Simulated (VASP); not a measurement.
# ZnS (F-43m) in VASP: further runs, part 2 of 2

VASP 6.6.1.

## Step 3: Single point, r2SCAN

This run uses another cell than the first one, of 19.56 Å³/atom.

Contents of POSCAR:

```
ZnS
1.0
    0.0000000000      2.6945314676      2.6945314676
    2.6945314676      0.0000000000      2.6945314676
    2.6945314676      2.6945314676      0.0000000000
Zn S
1 1
Direct
    0.2500000000      0.2500000000      0.2500000000
    0.0000000000      0.0000000000      0.0000000000
```

Contents of INCAR.step1:

```
ALGO     = Normal         # electronic algorithm
EDIFF    = 1E-5           # SCF threshold, eV
ENCUT    = 550            # plane-wave cutoff, eV
GGA      = PE             # functional
GGA_COMPAT= False        
ISMEAR   = 0              # smearing method
LASPH    = True           # aspherical terms in the spheres
LCHARG   = False          # write CHGCAR
LREAL    = False          # projectors in reciprocal space
LWAVE    = True           # write WAVECAR
NBANDS   = 16             # bands
NELM     = 120            # most SCF steps
PREC     = Accurate       # precision mode
SIGMA    = 0.02           # smearing width, eV
```

Contents of INCAR.step2:

```
ALGO     = Normal         # electronic algorithm
EDIFF    = 1E-6           # SCF threshold, eV
ENCUT    = 550            # plane-wave cutoff, eV
GGA_COMPAT= False        
ISIF     = 2              # what is computed and relaxed
ISMEAR   = 0              # smearing method
ISTART   = 1            
LASPH    = True           # aspherical terms in the spheres
LCHARG   = False          # write CHGCAR
LMIXTAU  = True         
LREAL    = False          # projectors in reciprocal space
LWAVE    = False          # write WAVECAR
METAGGA  = R2SCAN         # meta-GGA
NBANDS   = 16             # bands
NELM     = 120            # most SCF steps
PREC     = Accurate       # precision mode
SIGMA    = 0.02           # smearing width, eV
```

Contents of KPOINTS:

```
k-points
0
Gamma
  8 8 8
```

Potentials or basis: VASP PAW PBE potentials, release 64 (Zn, S).

Started as:

```sh
cat potpaw_PBE.64/Zn/POTCAR potpaw_PBE.64/S/POTCAR > POTCAR
cp INCAR.step1 INCAR
mpirun -np 1 vasp_std > vasp.out
cp INCAR.step2 INCAR
mpirun -np 1 vasp_std > vasp.out
```

OUTCAR:

```text
EDIFF = 1E-6
   ENCUT = 550
   ISIF = 2
   ISMEAR = 0
   ISTART = 1
   LASPH = True
   LREAL = False
   METAGGA = R2SCAN
   NELM = 120
   PREC = Accurate

 ion  position               nearest neighbor table
   1  0.250  0.250  0.250-   2 2.33   2 2.33   2 2.33   2 2.33
   2  0.000  0.000  0.000-   1 2.33   1 2.33   1 2.33   1 2.33

  LATTYP: Found a face centered cubic cell.
 ALAT       =     5.3890629352

  Lattice vectors:

 A1 = (   0.0000000000,   2.6945314676,   2.6945314676)
 A2 = (   2.6945314676,   0.0000000000,   2.6945314676)
 A3 = (   2.6945314676,   2.6945314676,   0.0000000000)

Analysis of symmetry for initial positions (statically):
=====================================================================
 Subroutine PRICEL returns:
 Original cell was already a primitive cell.

 Routine SETGRP: Setting up the symmetry group for a
 face centered cubic supercell.

 Subroutine GETGRP returns: Found 24 space group operations
 (whereof 24 operations were pure point group operations)
 out of a pool of 48 trial point group operations.

The static configuration has the point symmetry T_d .
[... 159 lines left out ...]

  energy without entropy =      -18.86637798  energy(sigma->0) =      -18.86637798

 E-fermi :   2.0773     XC(G=0): -10.3262

 val. band max:        1.9091256913   @ k =   0.0000   0.0000   0.0000
 cond. band min:       4.6226555134   @ k =   0.0000   0.0000   0.0000
 fundamental gap:      2.7135298221
 Fermi energy:         2.0772598639

 k-point     1 :       0.0000    0.0000    0.0000
  band No.  band energies     occupation
      1     -11.8261      2.00000
      2      -4.6234      2.00000
      3      -4.6234      2.00000
      4      -4.6234      2.00000
      5      -4.0671      2.00000
      6      -4.0671      2.00000
[... 433 lines left out ...]
      3      -4.4215      2.00000
      4      -4.1277      2.00000
      5      -4.0558      2.00000
      6      -3.7975      2.00000
[... 8 lines left out ...]
     15      16.0910      0.00000
     16      16.9601      0.00000

 [... further k-points ...]

------------------------ aborting loop because EDIFF is reached ----------------------------------------

  FORCE on cell =-STRESS in cart. coord.  units (eV):
  Direction    XX          YY          ZZ          XY          YZ          ZX
  --------------------------------------------------------------------------------------
  -------------------------------------------------------------------------------------
  Total       -0.0024912     -0.0024912     -0.0024912      0.0000000      0.0000000      0.0000000
  in kB       -0.1020105     -0.1020105     -0.1020105      0.0000000      0.0000000      0.0000000
  external PRESSURE =      -0.1020105 kB  Pullay stress =       0.0000000 kB

 VOLUME and BASIS-vectors are now :
 -----------------------------------------------------------------------------
  energy-cutoff  :      550.00
  volume of cell :       39.13
      direct lattice vectors                 reciprocal lattice vectors
     0.000000000  2.694531468  2.694531468    -0.185561017  0.185561017  0.185561017
     2.694531468  0.000000000  2.694531468     0.185561017 -0.185561017  0.185561017
     2.694531468  2.694531468  0.000000000     0.185561017  0.185561017 -0.185561017

 POSITION                                       TOTAL-FORCE (eV/Angst)
 -----------------------------------------------------------------------------------
      1.34727      1.34727      1.34727         0.000000     -0.000000      0.000000
      0.00000      0.00000      0.00000        -0.000000      0.000000     -0.000000
 -----------------------------------------------------------------------------------
    total drift:                                0.000001      0.000001      0.000001

  FREE ENERGIE OF THE ION-ELECTRON SYSTEM (eV)
  ---------------------------------------------------
  free  energy   TOTEN  =       -18.8663779792 eV

  energy  without entropy=      -18.8663779792  energy(sigma->0) =      -18.86637798
```

OUTCAR.step1:

```text
EDIFF = 1E-5
   ENCUT = 550
   GGA = PE
   ISMEAR = 0
   LASPH = True
[... 677 lines left out ...]
 -----------------------------------------------------------------------------------
      1.34727      1.34727      1.34727         0.000000      0.000000      0.000000
      0.00000      0.00000      0.00000        -0.000000     -0.000000     -0.000000
 -----------------------------------------------------------------------------------
    total drift:                                0.000000      0.000000      0.000000

  FREE ENERGIE OF THE ION-ELECTRON SYSTEM (eV)
  ---------------------------------------------------
  free  energy   TOTEN  =        -6.8427748484 eV

  energy  without entropy=       -6.8427748484  energy(sigma->0) =       -6.84277485
```

OSZICAR.step1:

```text
N       E                     dE             d eps       ncg     rms          rms(c)
DAV:   1     0.870775794064E+02    0.87078E+02   -0.89825E+03   928   0.139E+03
DAV:   2    -0.162767829758E+01   -0.88705E+02   -0.82290E+02  1032   0.267E+02
DAV:   3    -0.721439944120E+01   -0.55867E+01   -0.55588E+01  1200   0.633E+01
DAV:   4    -0.726998988225E+01   -0.55590E-01   -0.55572E-01  1088   0.646E+00
DAV:   5    -0.727053551590E+01   -0.54563E-03   -0.54562E-03  1200   0.624E-01    0.697E+00
DAV:   6    -0.686362251818E+01    0.40691E+00   -0.73510E-01  1376   0.301E+01    0.544E+00
DAV:   7    -0.684312655631E+01    0.20496E-01   -0.25423E-01  1120   0.456E+00    0.277E+00
DAV:   8    -0.684238342010E+01    0.74314E-03   -0.51258E-03  1176   0.887E-01    0.730E-01
DAV:   9    -0.684261495040E+01   -0.23153E-03   -0.12750E-03  1136   0.284E-01    0.963E-02
DAV:  10    -0.684278390610E+01   -0.16896E-03   -0.23137E-04  1104   0.123E-01    0.458E-02
DAV:  11    -0.684277484838E+01    0.90577E-05   -0.30529E-05  1088   0.601E-02
   1 F= -.68427748E+01 E0= -.68427748E+01  d E =-.547871E-16
```

Run time: 87 s. Hardware: 1 thread of Intel Xeon 8481C, shared host; peak memory 0.18 GiB.

What came out:

| Property | Result |
| --- | --- |
| Free energy | -18.8664 eV |
| Pressure | 0.0 GPa |
| Band gap on the k mesh | 2.71 eV |

Levels at points of the mesh, in eV from the valence-band top:
| k point | band 5 | band 6 | band 7 | band 8 | band 9 | band 10 | band 11 | band 12 | band 13 | band 14 |
| --- | --- | --- | --- | --- | --- | --- | --- | --- | --- | --- |
| (0.00, 0.00, 0.00) | -5.98 | -5.98 | 0.00 | 0.00 | 0.00 | 2.71 | 6.90 | 6.90 | 6.90 | 12.31 |
| (0.50, 0.00, 0.00) | -5.95 | -5.78 | -5.45 | -0.90 | -0.90 | 3.83 | 7.39 | 7.39 | 9.45 | 12.90 |
| (0.50, 0.50, 0.00) | -5.90 | -5.76 | -4.65 | -2.31 | -2.31 | 3.71 | 4.48 | 11.83 | 12.88 | 12.88 |

Caveat: the PAW data sets were made with another functional, which shifts forces and pressure a little.

## Step 4: Comparison with measurements

Step 3. Against the measured gap of ZnS, 3.85 eV (direct; 19 K; quoted in “Electronic, vibrational, and thermodynamic properties of ZnS (zincblende and rocksalt structure)”, 2009, arxiv:0911.5022), the calculated 2.71 eV is off by -1.14 eV. The value is that of r2SCAN, without temperature or zero-point motion.
